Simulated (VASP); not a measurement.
Runs of VASP 6.6.1 on CaS. Symmetry: Fm-3m, No. 225, cubic system. The conventional cell has a = 5.686 Å, b = 5.686 Å, c = 5.686 Å, α = 90.00°, β = 90.00°, γ = 90.00°. Within 3.7 Å of Ca (site symmetry m-3m) lie 6 S at 2.84 Å. S (site symmetry m-3m) has 6 Ca at 2.84 Å within 3.7 Å. 

```tsv
level	cutoff (eV)	smearing	gap on the mesh (eV)	pressure (GPa)
PBE	500	methfessel-paxton 0.05 eV	2.41	1.0
r2SCAN	550	gaussian 0.05 eV	2.86	(a)
PBE	500	methfessel-paxton 0.01 eV	2.41	1.0
PBE	500	methfessel-paxton 0.005 eV	2.41	1.0
PBE	500	methfessel-paxton 0.025 eV	2.41	0.9
```

Alike in all rows: task single point; potentials or basis VASP PAW PBE potentials, release 64 (Ca_sv, S); no spin polarisation; cell as given; k mesh 7 × 7 × 7.

Question: Fill in the values left out.

Answer: (a) 0.6.

Caveats: an odd mesh through Γ misses points on the zone boundary, where band edges can lie; the PAW data sets were made with another functional, which shifts forces and pressure a little (at least some runs).

Wall time of the runs with 2 atoms in the input: PBE single point (4 runs), 28 to 32 s each; r2SCAN single point, 1.9 min. They ran on one MPI rank of Intel Xeon 8259CL. Launch command: `mpirun -np 1 vasp_std > vasp.out`. This isn't a like-for-like benchmark. The hosts were shared, so the times are rough.
